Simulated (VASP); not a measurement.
Wanted: the native input for a VASP 6.6.1 run.

```yaml
Task: single point
Functional: PBE
Potentials_or_basis: VASP PAW PBE potentials, release 64 (W_sv, Se)
Cutoff: 500 eV
k_mesh: 8 × 8 × 2
Occupations: gaussian, width 0.2 eV
Spin: no spin polarisation
Dipole_correction: no
Further_INCAR_settings: ALGO = Normal; EDIFF = 1e-06; NBANDS = 24
```

The structure of W2Se lies in POSCAR:

```
W2Se
1.0
    2.9006807441      0.0000000000      0.0000000000
   -1.4503403721      2.5120632127      0.0000000000
    0.0000000000      0.0000000000     15.2356917241
W Se
2 1
Direct
    0.6666666667      0.3333333333      0.8687836193
    0.6666666667      0.3333333333      0.1312163807
    0.3333333333      0.6666666667      0.0000000000
```

The cell was generated, and may not be a known phase.

These files were run (other wordings do the same):

INCAR

```
  PREC = Accurate
  ENCUT = 500
  EDIFF = 1E-6
  ISMEAR = 0
  SIGMA = 0.2
  LREAL = False
  LASPH = True
  NELM = 120
  ALGO = Normal
  ISIF = 2
  LWAVE = False
  LCHARG = False
  GGA = PE
  NBANDS = 24
  GGA_COMPAT = False
```

KPOINTS

```
regular mesh
0
Gamma
  8 8 2
```

Potentials or basis: VASP PAW PBE potentials, release 64 (W_sv, Se).

Launch:

```sh
$ cat potpaw_PBE.64/W_sv/POTCAR potpaw_PBE.64/Se/POTCAR > POTCAR
$ mpirun -np 1 vasp_std > vasp.out
```

Results of the run:

```json
{
 "Largest force": "0.069 eV/Å",
 "Band gap on the k mesh": "zero (bands 17 and 18 overlap by 1.05 eV)"
}
```

Caveat: there is no dipole correction, which matters where the two faces differ; spin-orbit coupling is left out, which moves the levels of the heavy elements.

Run time: 85 s on 1 thread of Intel Xeon 8481C, with other jobs on the host, peak memory 0.26 GiB.
